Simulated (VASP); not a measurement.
Wanted: the native input for a VASP 6.6.1 run.

| Item | Value |
| --- | --- |
| Task | single point |
| Functional | PBEsol |
| Potentials or basis | VASP PAW PBE potentials, release 64 (Ge_d) |
| Cutoff | 520 eV |
| k mesh | 24 × 24 × 24 |
| Occupations | gaussian, width 0.15 eV |
| Spin | no spin polarisation |
| Dipole correction | no |
| Further INCAR settings | ALGO = Normal; EDIFF = 1e-06; NBANDS = 21 |

The structure of Ge lies in POSCAR:

```
Ge
1.0
   -2.4348621169      2.4348621169      1.3617457162
    2.4348621169     -2.4348621169      1.3617457162
    2.4348621169      2.4348621169     -1.3617457162
Ge
2
Direct
    0.2500000000      0.7500000000      0.5000000000
    0.5000000000      0.5000000000      0.0000000000
```

This cell differs from its parent crystal: strain -0.050 along x and y, -0.025 along z.

The input as run:

INCAR

```
SYSTEM = Ge
PREC = Accurate ; ENCUT = 520
EDIFF = 1E-6 ; ISMEAR = 0
SIGMA = 0.15 ; LREAL = .FALSE.
LASPH = .TRUE. ; NELM = 80
ALGO = Normal ; ISIF = 2
LWAVE = .FALSE. ; LCHARG = .FALSE.
GGA = PS ; NBANDS = 21
```

KPOINTS

```
regular mesh
0
G
  24 24 24
  0 0 0
```

Potentials or basis: VASP PAW PBE potentials, release 64 (Ge_d).

Run with:

```console
$ cat potpaw_PBE.64/Ge_d/POTCAR > POTCAR
$ mpirun -np 1 vasp_std > vasp.out
```

Results of the run:

The pressure is 13.6 GPa and the band gap on the k mesh is zero (bands 14 and 15 overlap by 6.76 eV).

Caveat: the cell differs from its parent crystal (strain -0.050 along x and y, -0.025 along z); the cell stands under pressure; the PAW data sets were made with another functional, which shifts forces and pressure a little.

It took 3.5 min on 1 thread of Intel(R) Xeon(R) 6975P-C (Granite Rapids) (shared host), peak memory 0.61 GiB.
